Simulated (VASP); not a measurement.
Runs of VASP 6.6.1 on Na. The structure is that of space group Im-3m (No. 229), or close to it. The cells are those of the table. 

```csv
level,spin,cell,k mesh,smearing,gap on the mesh (eV),pressure (GPa),moment (μB)
PBEsol,off,"a = 3.829 Å, angles 109.5°, 1 atom",8 × 8 × 8,methfessel-paxton 0.136057 eV,none,(a),-
PBE,"collinear, zero start","a = 3.644 Å, angles 109.5°, 1 atom",8 × 8 × 8,gaussian 0.1 eV,none,-0.1,0.00
PBEsol,"collinear, zero start","a = 3.750 Å, angles 109.5°, 1 atom",6 × 6 × 6,gaussian 0.1 eV,none,-0.7,0.00
PBE,"non-collinear, zero start, SOC","a = 3.644 Å, angles 109.5°, 1 atom",8 × 8 × 8,gaussian 0.1 eV,-,-0.1,0.00
```

Alike in all rows: task single point; potentials or basis VASP PAW PBE potentials, release 64 (Na_pv); cutoff (eV) 500.

Task: Estimate the missing entries.

Result: (a) -1.0.

Caveats: the PAW data sets were made with another functional, which shifts forces and pressure a little (at least some runs); no moment was typed at the start, so none could form (at least some runs).

A gap of «none» marks levels without a gap at the run's occupations.

Run times: 4 timed runs behind this needed 7.9 to 38 s of wall time each, on one MPI rank of Intel Xeon (Emerald Rapids) or Intel Xeon 8481C. The hosts were shared, so the times are rough.
